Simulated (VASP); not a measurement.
# Cr (P6_3/mmc) in VASP: a series of runs

The runs below take Cr through single point, with LDA.

Program: VASP 6.6.1. These are calculated values, not measurements. Logs are shortened: lines on timing, memory, paths and dates and some standing lists are left out, and cuts for length are marked.

## (1) The cell of the first run

It takes space group P6_3/mmc (No. 194, hexagonal). Conventional cell: a = 2.714 Å, b = 2.714 Å, c = 4.410 Å, α = 90.00°, β = 90.00°, γ = 120.00°. Cr (site symmetry -6m2) has 12 Cr at 2.71 Å within 3.6 Å.

This isn't the form of Cr at room conditions, which is bcc.

## (2) Single point, LDA

Contents of INCAR:

```
PREC = Accurate ; ENCUT = 700
EDIFF = 1E-6 ; ISMEAR = -1
SIGMA = 0.03 ; LREAL = F
LASPH = T ; NELM = 120
ALGO = Normal ; ISIF = 2
LWAVE = F ; LCHARG = F
GGA = CA ; NBANDS = 21
GGA_COMPAT = F
```

Contents of KPOINTS:

```
Automatic mesh
0
Gamma
  12 12 7
```

Contents of POSCAR:

```
Cr
1.0
    2.7140000000      0.0000000000      0.0000000000
   -1.3570000000      2.3503929459      0.0000000000
    0.0000000000      0.0000000000      4.4100000000
Cr
2
Direct
    0.3333333333      0.6666666667      0.2500000000
    0.6666666667      0.3333333333      0.7500000000
```

Potentials or basis: VASP PAW LDA potentials, release 64 (Cr_sv).

Run with:

```bash
cat potpaw_LDA.64/Cr_sv/POTCAR > POTCAR
mpirun -np 1 vasp_std > vasp.out
```

OUTCAR:

```text
PREC = Accurate
   ENCUT = 700
   EDIFF = 1E-6
   ISMEAR = -1
   LREAL = F
   LASPH = T
   NELM = 120
   ISIF = 2
   GGA = CA

 ion  position               nearest neighbor table
   1  0.333  0.667  0.250-   2 2.71   2 2.71   2 2.71   2 2.71   2 2.71   2 2.71
   2  0.667  0.333  0.750-   1 2.71   1 2.71   1 2.71   1 2.71   1 2.71   1 2.71

  LATTYP: Found a hexagonal cell.
 ALAT       =     2.7140000000
 C/A-ratio  =     1.6249078850

  Lattice vectors:

 A1 = (   2.7140000000,   0.0000000000,   0.0000000000)
 A2 = (  -1.3570000000,   2.3503929459,   0.0000000000)
 A3 = (   0.0000000000,   0.0000000000,   4.4100000000)

Analysis of symmetry for initial positions (statically):
=====================================================================
 Subroutine PRICEL returns:
 Original cell was already a primitive cell.

 Routine SETGRP: Setting up the symmetry group for a
 hexagonal supercell.

 Subroutine GETGRP returns: Found 24 space group operations
 (whereof 12 operations were pure point group operations)
 out of a pool of 24 trial point group operations.

The static configuration has the point symmetry D_3d.
 The point group associated with its full space group is D_6h.

Analysis of symmetry for dynamics (positions and initial velocities):
=====================================================================
 Subroutine PRICEL returns:
 Original cell was already a primitive cell.

 Routine SETGRP: Setting up the symmetry group for a
 hexagonal supercell.

 Subroutine GETGRP returns: Found 24 space group operations
 (whereof 12 operations were pure point group operations)
 out of a pool of 24 trial point group operations.

The dynamic configuration has the point symmetry D_3d.
 The point group associated with its full space group is D_6h.

 Subroutine INISYM returns: Found 24 space group operations
 (whereof 12 operations are pure point group operations),
 and found     1 'primitive' translations

----------------------------------------------------------------------------------------

                                     Primitive cell

  volume of cell :      28.1312

  direct lattice vectors                    reciprocal lattice vectors
     2.714000000  0.000000000  0.000000000     0.368459838  0.212730387  0.000000000
    -1.357000000  2.350392946  0.000000000     0.000000000  0.425460773  0.000000000
     0.000000000  0.000000000  4.410000000     0.000000000  0.000000000  0.226757370

  length of vectors
[... 72 lines left out ...]
 SYSTEM =  unknown system
   PREC   = accura    normal or accurate (medium, high low for compatibility)
   ISTART =      0    job   : 0-new  1-cont  2-samecut
   ICHARG =      2    charge: 1-file 2-atom 10-const
   ISPIN  =      1    spin polarized calculation?
   LNONCOLLINEAR =      F non collinear calculations
   LSORBIT =      F    spin-orbit coupling
   LASPH  =      T    aspherical Exc in radial PAW
   ENCUT  =  700.0 eV  51.45 Ry    7.17 a.u.   5.85  5.85  9.51*2*pi/ulx,y,z
   NELM   =    120;   NELMIN=  2; NELMDL= -5     # of ELM steps
   EDIFF  = 0.1E-05   stopping-criterion for ELM
   LREAL  =      F    real-space projection
   EDIFFG = 0.1E-04   stopping-criterion for IOM
   NSW    =      0    number of steps for IOM
   IBRION =     -1    ionic relax: 0-MD 1-quasi-New 2-CG
   NFREE  =      0    steps in history (QN), initial steepest desc. (CG)
   ISIF   =      2    stress and relaxation
   ISYM   =      2    0-nonsym 1-usesym 2-fastsym
   POTIM  = 0.5000    time-step for ionic-motion
   TEBEG  =    0.0;   TEEND  =   0.0 temperature during run
   PSTRESS=    0.0 pullay stress
   NELECT =      28.0000    total number of electrons
   NUPDOWN=      -1.0000    fix difference up-down
   EMIN   =  10.00;   EMAX   =-10.00  energy-range for DOS
   EFERMI =   0.00;   METHOD = LEGACY
   ISMEAR =    -1;   SIGMA  =   0.03  broadening in eV -4-tet -1-fermi 0-gaus
   EFERMI_NEDOS =   21; number of points for ismear=-14 and -15
   IALGO  =     38    algorithm
   IMIX   =      4    mixing-type and parameters
     AMIX     =   0.40;   BMIX     =  1.00
     AMIX_MAG =   1.60;   BMIX_MAG =  1.00
  volume/ion in A,a.u.               =      14.07        94.92
  Fermi-wavevector in a.u.,A,eV,Ry     =   1.634549  3.088849 36.351359  2.671750
  Thomas-Fermi vector in A             =   2.726169
   LORBIT       =      0    0 simple, 1 ext, 2 COOP (PROOUT), +10 PAW based schemes
   GGA     = CA    functional components
   LHFCALC =     F    Hartree Fock is set to
   AEXX    =    0.0000 exact exchange contribution
   IVDW    =     0    specifies the selected vdW correction
   LEPSILON=     F    determine dielectric tensor
   LRPA    =     F    only Hartree local field effects (RPA)
 non-spin polarized calculation
  energy-cutoff  :      700.00
  volume of cell :       28.13
 maximum number of plane-waves:      1200
 NGX is ok and might be reduce to    24
   NGX = 11   NGY = 11   NGZ = 19

 number of electron      27.9999988 magnetization

 Free energy of the ion-electron system (eV)
  ---------------------------------------------------
  ext. energy  EPLUGINS =         0.00000000
  ---------------------------------------------------
  free energy    TOTEN  =       -19.54884092 eV

  energy without entropy =      -19.53060986  energy(sigma->0) =      -19.53972539

 E-fermi :  10.3893     XC(G=0): -12.9270

 val. band max:       10.3846598264   @ k =   0.0833   0.0833   0.1429
 cond. band min:      10.3930977286   @ k =   0.0833   0.0833   0.4286
 fundamental gap:      0.0084379023
 Fermi energy:        10.3893288801

 k-point     1 :       0.0000    0.0000    0.0000
  band No.  band energies     occupation
      1     -60.3106      2.00000
      2     -60.2164      2.00000
      3     -32.2685      2.00000
      4     -31.8643      2.00000
      5     -31.8643      2.00000
      6     -31.7951      2.00000
[... 565 lines left out ...]
     20      15.8772      0.00000
     21      19.6141      0.00000

 [... further k-points ...]
[... 5 lines left out ...]
  --------------------------------------------------------------------------------------
  -------------------------------------------------------------------------------------
  Total       -7.4118712     -7.4118712     -5.9512674      0.0000000      0.0000000      0.0000000
  in kB     -422.1332260   -422.1332260   -338.9464889      0.0000000      0.0000000      0.0000000
  external PRESSURE =    -394.4043136 kB  Pullay stress =       0.0000000 kB

 VOLUME and BASIS-vectors are now :
 -----------------------------------------------------------------------------
  energy-cutoff  :      700.00
  volume of cell :       28.13
      direct lattice vectors                 reciprocal lattice vectors
     2.714000000  0.000000000  0.000000000     0.368459838  0.212730387  0.000000000
    -1.357000000  2.350392946  0.000000000     0.000000000  0.425460773  0.000000000
     0.000000000  0.000000000  4.410000000     0.000000000  0.000000000  0.226757370

 POSITION                                       TOTAL-FORCE (eV/Angst)
 -----------------------------------------------------------------------------------
     -0.00000      1.56693      1.10250        -0.000000     -0.000000      0.000000
      1.35700      0.78346      3.30750         0.000000      0.000000      0.000000
 -----------------------------------------------------------------------------------
    total drift:                               -0.000000      0.000000     -0.000000

  FREE ENERGIE OF THE ION-ELECTRON SYSTEM (eV)
  ---------------------------------------------------
  free  energy   TOTEN  =       -19.5488409206 eV

  energy  without entropy=      -19.5306098625  energy(sigma->0) =      -19.53972539
```

OSZICAR:

```text
N       E                     dE             d eps       ncg     rms          rms(c)
DAV:   1     0.628705740268E+03    0.62871E+03   -0.18163E+04  3488   0.538E+03
DAV:   2     0.344726359958E+02   -0.59423E+03   -0.57938E+03  3795   0.977E+02
DAV:   3    -0.163229593424E+02   -0.50796E+02   -0.49019E+02  4512   0.323E+02
DAV:   4    -0.218880283937E+02   -0.55651E+01   -0.54905E+01  5845   0.765E+01
DAV:   5    -0.230529416530E+02   -0.11649E+01   -0.11636E+01  5031   0.263E+01    0.156E+01
DAV:   6    -0.197499257679E+02    0.33030E+01   -0.27336E+01  5034   0.976E+01    0.553E+00
DAV:   7    -0.195530350716E+02    0.19689E+00   -0.22855E+00  6235   0.296E+01    0.267E+00
DAV:   8    -0.195499199396E+02    0.31151E-02   -0.47381E-02  5545   0.219E+00    0.191E+00
DAV:   9    -0.195490936164E+02    0.82632E-03   -0.37035E-02  6345   0.367E+00    0.144E-01
DAV:  10    -0.195488573430E+02    0.23627E-03   -0.14717E-03  5392   0.424E-01    0.435E-02
DAV:  11    -0.195488390018E+02    0.18341E-04   -0.13285E-04  5415   0.239E-01    0.172E-02
DAV:  12    -0.195488409654E+02   -0.19636E-05   -0.94067E-06  3665   0.300E-02    0.660E-03
DAV:  13    -0.195488409206E+02    0.44782E-07   -0.15359E-06  2775   0.150E-02
   1 F= -.19548841E+02 E0= -.19539725E+02  d E =-.182311E-01
```

Run time: 29 s. Hardware: 1 thread of Intel Xeon Platinum 8488C (Sapphire Rapids), shared host; peak memory 0.17 GiB.

What came out:

```
Free energy            : -19.5488 eV
Pressure               : -39.4 GPa
Band gap on the k mesh : zero (bands 14 and 15 overlap by 0.90 eV)
```

Levels at points of the mesh, in eV from the Fermi level:
```csv
k point,band 11,band 12,band 13,band 14,band 15,band 16,band 17,band 18
"(0.00, 0.00, 0.00)",-0.31,-0.30,-0.30,0.07,0.07,0.53,0.53,0.62
"(0.50, 0.00, 0.00)",-2.54,-0.90,-0.45,-0.35,0.09,1.96,2.07,2.14
```

Caveat: the stress differs along the axes, from -42 to -34 GPa; the run has no spin polarisation. Spin polarisation is off, so any magnetic state and its effect on volume and gap are missing.

## (3) Single point, LDA (14.77 Å³/atom)

This run uses another cell than the first one, of 14.77 Å³/atom.

Contents of INCAR:

```
SYSTEM = Cr
  PREC = Accurate
  ENCUT = 700
  EDIFF = 1E-6
  ISMEAR = -1
  SIGMA = 0.03
  LREAL = .FALSE.
  LASPH = .TRUE.
  NELM = 120
  ALGO = Normal
  ISIF = 2
  LWAVE = .FALSE.
  LCHARG = .FALSE.
  GGA = CA
  NBANDS = 21
  GGA_COMPAT = .FALSE.
```

Contents of KPOINTS:

```
Automatic mesh
0
G
  12 12 7
  0 0 0
```

Contents of POSCAR:

```
Cr
1.0
    2.7584997124      0.0000000000      0.0000000000
   -1.3792498562      2.3889308273      0.0000000000
    0.0000000000      0.0000000000      4.4823079335
Cr
2
Direct
    0.3333333333      0.6666666667      0.2500000000
    0.6666666667      0.3333333333      0.7500000000
```

Potentials or basis: VASP PAW LDA potentials, release 64 (Cr_sv).

Run with:

```bash
cat potpaw_LDA.64/Cr_sv/POTCAR > POTCAR
mpirun -np 1 vasp_std > vasp.out
```

Wall time 32 s (1 thread of Intel Xeon Platinum 8488C (Sapphire Rapids), shared host); peak memory 0.17 GiB.

Results (log left out):

```yaml
Free_energy: -19.1890 eV
Pressure: -42.8 GPa
Band_gap_on_the_k_mesh: zero (bands 14 and 15 overlap by 0.83 eV)
```

Stress tensor (GPa, compression positive):
```
-45.36   0.00   0.00
  0.00 -45.36   0.00
  0.00   0.00 -37.81
```

Levels at points of the mesh, in eV from the Fermi level:
```
           k point  band 10  band 11  band 12  band 13  band 14  band 15  band 16  band 17  band 18  band 19
(0.00, 0.00, 0.00)    -3.15    -0.29    -0.28    -0.28     0.07     0.07     0.50     0.50     0.58     1.68
(0.50, 0.00, 0.00)    -2.66    -2.37    -0.88    -0.41    -0.33     0.08     1.83     1.93     1.99     3.08
```

Caveat: the stress differs along the axes, from -45 to -38 GPa; the run has no spin polarisation.

## (4) Single point, LDA (12.66 Å³/atom)

This run uses another cell than the first one, of 12.66 Å³/atom.

Contents of INCAR:

```
PREC = Accurate
ENCUT = 700
EDIFF = 1E-6
ISMEAR = -1
SIGMA = 0.03
LREAL = False
LASPH = True
NELM = 120
ALGO = Normal
ISIF = 2
LWAVE = False
LCHARG = True
LELF = True
LVHAR = True
NBANDS = 21
GGA_COMPAT = False
```

Contents of KPOINTS:

```
regular mesh
0
Gamma
  12 12 7
```

Contents of POSCAR:

```
Cr
1.0
    2.6203381898      0.0000000000      0.0000000000
   -1.3101690949      2.2692794389      0.0000000000
    0.0000000000      0.0000000000      4.2578081861
Cr
2
Direct
    0.3333333333      0.6666666667      0.2500000000
    0.6666666667      0.3333333333      0.7500000000
```

Potentials or basis: VASP PAW LDA potentials, release 64 (Cr_sv).

Run with:

```bash
cat potpaw_LDA.64/Cr_sv/POTCAR > POTCAR
mpirun -np 1 vasp_std > vasp.out
```

OUTCAR:

```text
PREC = Accurate
   ENCUT = 700
   EDIFF = 1E-6
   ISMEAR = -1
   LREAL = False
   LASPH = True
   NELM = 120
   ISIF = 2

 ion  position               nearest neighbor table
   1  0.333  0.667  0.250-   2 2.61   2 2.61   2 2.61   2 2.61   2 2.61   2 2.61
   2  0.667  0.333  0.750-   1 2.61   1 2.61   1 2.61   1 2.61   1 2.61   1 2.61

  LATTYP: Found a hexagonal cell.
 ALAT       =     2.6203381898
 C/A-ratio  =     1.6249078850

  Lattice vectors:

 A1 = (   2.6203381898,   0.0000000000,   0.0000000000)
 A2 = (  -1.3101690949,   2.2692794389,   0.0000000000)
 A3 = (   0.0000000000,   0.0000000000,   4.2578081861)

Analysis of symmetry for initial positions (statically):
=====================================================================
 Subroutine PRICEL returns:
 Original cell was already a primitive cell.

 Routine SETGRP: Setting up the symmetry group for a
 hexagonal supercell.

 Subroutine GETGRP returns: Found 24 space group operations
 (whereof 12 operations were pure point group operations)
 out of a pool of 24 trial point group operations.

The static configuration has the point symmetry D_3d.
 The point group associated with its full space group is D_6h.

Analysis of symmetry for dynamics (positions and initial velocities):
=====================================================================
 Subroutine PRICEL returns:
 Original cell was already a primitive cell.

 Routine SETGRP: Setting up the symmetry group for a
 hexagonal supercell.

 Subroutine GETGRP returns: Found 24 space group operations
 (whereof 12 operations were pure point group operations)
 out of a pool of 24 trial point group operations.

The dynamic configuration has the point symmetry D_3d.
 The point group associated with its full space group is D_6h.

 Subroutine INISYM returns: Found 24 space group operations
 (whereof 12 operations are pure point group operations),
[... 110 lines left out ...]
   EFERMI =   0.00;   METHOD = LEGACY
   ISMEAR =    -1;   SIGMA  =   0.03  broadening in eV -4-tet -1-fermi 0-gaus
   EFERMI_NEDOS =   21; number of points for ismear=-14 and -15
   IALGO  =     38    algorithm
   IMIX   =      4    mixing-type and parameters
     AMIX     =   0.40;   BMIX     =  1.00
     AMIX_MAG =   1.60;   BMIX_MAG =  1.00
  volume/ion in A,a.u.               =      12.66        85.43
  Fermi-wavevector in a.u.,A,eV,Ry     =   1.692974  3.199258 38.996502  2.866162
  Thomas-Fermi vector in A             =   2.774464
   LORBIT       =      0    0 simple, 1 ext, 2 COOP (PROOUT), +10 PAW based schemes
   GGA     = CA    functional components
   LHFCALC =     F    Hartree Fock is set to
   AEXX    =    0.0000 exact exchange contribution
   IVDW    =     0    specifies the selected vdW correction
   LEPSILON=     F    determine dielectric tensor
   LRPA    =     F    only Hartree local field effects (RPA)
 non-spin polarized calculation
  energy-cutoff  :      700.00
  volume of cell :       25.32
 maximum number of plane-waves:      1093
 NGX is ok and might be reduce to    24
   NGX = 11   NGY = 11   NGZ = 19

 number of electron      28.0000002 magnetization

 Free energy of the ion-electron system (eV)
  ---------------------------------------------------
  ext. energy  EPLUGINS =         0.00000000
  ---------------------------------------------------
  free energy    TOTEN  =       -20.14171567 eV

  energy without entropy =      -20.12619701  energy(sigma->0) =      -20.13395634

 E-fermi :  11.9466     XC(G=0): -13.5175

 val. band max:       11.9460120643   @ k =   0.0000   0.0000   0.1429
 cond. band min:      11.9490072431   @ k =   0.2500   0.1667   0.2857
 fundamental gap:      0.0029951789
 Fermi energy:        11.9465504200

 k-point     1 :       0.0000    0.0000    0.0000
  band No.  band energies     occupation
      1     -58.7260      2.00000
      2     -58.5801      2.00000
      3     -30.7807      2.00000
      4     -30.1888      2.00000
      5     -30.1888      2.00000
      6     -30.0930      2.00000
[... 565 lines left out ...]
     20      18.1496      0.00000
     21      22.1534      0.00000

 [... further k-points ...]

------------------------ aborting loop because EDIFF is reached ----------------------------------------

  FORCE on cell =-STRESS in cart. coord.  units (eV):
  Direction    XX          YY          ZZ          XY          YZ          ZX
  --------------------------------------------------------------------------------------
  -------------------------------------------------------------------------------------
  Total       -4.8209683     -4.8209683     -3.2839296      0.0000000      0.0000000      0.0000000
  in kB     -305.0797890   -305.0797890   -207.8131389      0.0000000      0.0000000      0.0000000
  external PRESSURE =    -272.6575723 kB  Pullay stress =       0.0000000 kB

 VOLUME and BASIS-vectors are now :
 -----------------------------------------------------------------------------
  energy-cutoff  :      700.00
  volume of cell :       25.32
      direct lattice vectors                 reciprocal lattice vectors
     2.620338190  0.000000000  0.000000000     0.381630128  0.220334257  0.000000000
    -1.310169095  2.269279439  0.000000000     0.000000000  0.440668515  0.000000000
     0.000000000  0.000000000  4.257808186     0.000000000  0.000000000  0.234862623

 POSITION                                       TOTAL-FORCE (eV/Angst)
 -----------------------------------------------------------------------------------
     -0.00000      1.51285      1.06445        -0.000000      0.000000      0.000000
      1.31017      0.75643      3.19336         0.000000      0.000000      0.000000
 -----------------------------------------------------------------------------------
    total drift:                                0.000000     -0.000000      0.000000

  FREE ENERGIE OF THE ION-ELECTRON SYSTEM (eV)
  ---------------------------------------------------
  free  energy   TOTEN  =       -20.1417156741 eV

  energy  without entropy=      -20.1261970113  energy(sigma->0) =      -20.13395634
```

It took 55 s on 1 thread of Intel Xeon 6975P-C (Granite Rapids), shared host; peak memory 0.17 GiB.

Results:

```
Free energy            : -20.1417 eV
Pressure               : -27.3 GPa
Band gap on the k mesh : zero (bands 14 and 15 overlap by 1.07 eV)
```

Caveat: the stress differs along the axes, from -31 to -21 GPa; the run has no spin polarisation.

## (5) Summary

| cell | gap on the mesh (eV) | pressure (GPa) |
| --- | --- | --- |
| a = 2.714, b = 2.714, c = 4.410 Å, angles 90.0, 90.0, 120.0°, 2 atoms | none | -39.4 |
| a = 2.758, b = 2.758, c = 4.482 Å, angles 90.0, 90.0, 120.0°, 2 atoms | none | -42.8 |
| a = 2.620, b = 2.620, c = 4.258 Å, angles 90.0, 90.0, 120.0°, 2 atoms | none | -27.3 |

Alike in all rows: task single point; level LDA; potentials or basis VASP PAW LDA potentials, release 64 (Cr_sv); no spin polarisation; k mesh 12 × 12 × 7; cutoff (eV) 700; smearing fermi-dirac 0.03 eV.

Caveats: the run has no spin polarisation; the stress differs along the axes, from -42 to -34 GPa (at least some runs); the stress differs along the axes, from -45 to -38 GPa (at least some runs); the stress differs along the axes, from -31 to -21 GPa (at least some runs).

Absolute energies hang on the potentials; compare differences alone.
